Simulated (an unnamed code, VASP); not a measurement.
SnO: VASP beside the unnamed code

The input POSCAR:

```
SnO
1.0
    3.8136952200      0.0000000000      0.0000000000
    0.0000000000      3.8136952200      0.0000000000
    0.0000000000      0.0000000000      4.8869133000
Sn O
2 2
Direct
    0.5000000000      0.0000000000      0.7646261400
    0.0000000000      0.5000000000      0.2353738600
    0.0000000000      0.0000000000      0.0000000000
    0.5000000000      0.5000000000      0.0000000000
```

The input INCAR.step1:

```
ALGO     = Normal         # electronic algorithm
EDIFF    = 1E-5           # SCF threshold, eV
ENCUT    = 1000           # plane-wave cutoff, eV
GGA      = PE             # functional
GGA_COMPAT= F            
ISIF     = 2              # what is computed and relaxed
ISMEAR   = -1             # smearing method
LASPH    = T              # aspherical terms in the spheres
LCHARG   = F              # write CHGCAR
LREAL    = F              # projectors in reciprocal space
LWAVE    = T              # write WAVECAR
NBANDS   = 28             # bands
NELM     = 120            # most SCF steps
PREC     = Accurate       # precision mode
SIGMA    = 0.05           # smearing width, eV
```

File INCAR.step2:

```
AEXX     = 0.25           # exact-exchange fraction
ALGO     = Normal         # electronic algorithm
EDIFF    = 1E-6           # SCF threshold, eV
ENCUT    = 1000           # plane-wave cutoff, eV
GGA      = PS             # functional
GGA_COMPAT= F            
ISIF     = 2              # what is computed and relaxed
ISMEAR   = -1             # smearing method
ISTART   = 1            
LASPH    = T              # aspherical terms in the spheres
LCHARG   = F              # write CHGCAR
LHFCALC  = T              # exact exchange
LREAL    = F              # projectors in reciprocal space
LWAVE    = F              # write WAVECAR
NBANDS   = 28             # bands
NELM     = 120            # most SCF steps
PREC     = Accurate       # precision mode
PRECFOCK = Normal       
SIGMA    = 0.05           # smearing width, eV
```

KPOINTS

```
k-points
0
Gamma
  4 4 3
```

input.yaml

```yaml
crystal:
  lattice:
    - [3.81369522, 0.0, 0.0]
    - [0.0, 3.81369522, 0.0]
    - [0.0, 0.0, 4.8869133]
  atoms:
    - { symbol: Sn, position: [0.5, 0.0, 0.76462614] }
    - { symbol: Sn, position: [0.0, 0.5, 0.23537386] }
    - { symbol: O, position: [0.0, 0.0, 0.0] }
    - { symbol: O, position: [0.5, 0.5, 0.0] }
hamiltonian:
  xc: { exchange: pbesol, correlation: pbesol, exx: { coeff: 0.25 } }
  pseudopotentials: { kind: paw }
kpoints:
  mp_grid: { grid: [4, 4, 3] }
  band_path:
    path:
      - [[0.0, 0.0, 0.0], [0.0, 0.5, 0.0], [0.5, 0.5, 0.0], [0.0, 0.0, 0.0], [0.0, 0.0, 0.5], [0.0, 0.5, 0.5], [0.5, 0.5, 0.5], [0.0, 0.0, 0.5]]
      - [[0.0, 0.5, 0.0], [0.0, 0.5, 0.5]]
      - [[0.5, 0.5, 0.0], [0.5, 0.5, 0.5]]
    npoints: 4
scf:
  occupations: { method: fermi_dirac, width: 0.05 }
  n_extra_bands: 10
output:
  forces: true
  stress: true
  eigenvalues: true
  fatbands: false
```

Alike in both runs: functional PBEsol-based global hybrid with a share of 0.25 of exact exchange; k mesh 4 × 4 × 3; occupations fermi-dirac, width 0.05 eV; no spin polarisation.

|  | VASP | unnamed code |
| --- | --- | --- |
| version | VASP 6.6.1 | unnamed code |
| potentials or method | VASP PAW PBE potentials, release 64 (Sn_d, O_h) | unnamed-code PAW |
| plane-wave cutoff (eV) | 1000 | 420 |
| valence electrons in the cell | 40 | 40 |
| task | single point | band structure |

VASP gave:

```
gap on the k mesh at the Fermi level (eV) : 1.20
least direct gap on the mesh (eV)         : 3.36
rms of the force components (eV/Å)        : 0.155
```

Question: Which values does the unnamed code return?

Answer: gap on the k mesh at the Fermi level (eV): 1.14; least direct gap on the mesh (eV): 3.36; rms of the force components (eV/Å): 0.199.

VASP's potentials were made for PBE, not for PBEsol-based global hybrid. Atom by atom the forces differ by 0.044 eV/Å (rms over components). The functional is the same, so the differences come from potentials, cutoffs and numerics.

The k mesh is coarse, so the values compare programs but aren't converged.

How long it took:

- unnamed code: 24 min of wall time on 2 threads of an Intel Xeon at 2.5 GHz (Skylake/Cascade Lake), started by `dft run input.yaml --threads 2 --pin off --max-ram 5632MiB --backend cpu --events-out ev --progress --plain --runs-dir out`.

Each time is that of a single run on a host shared with other jobs, which can slow it. A time includes anything else that the run computed. The unnamed code was a development build. These times show the scale of the cost.
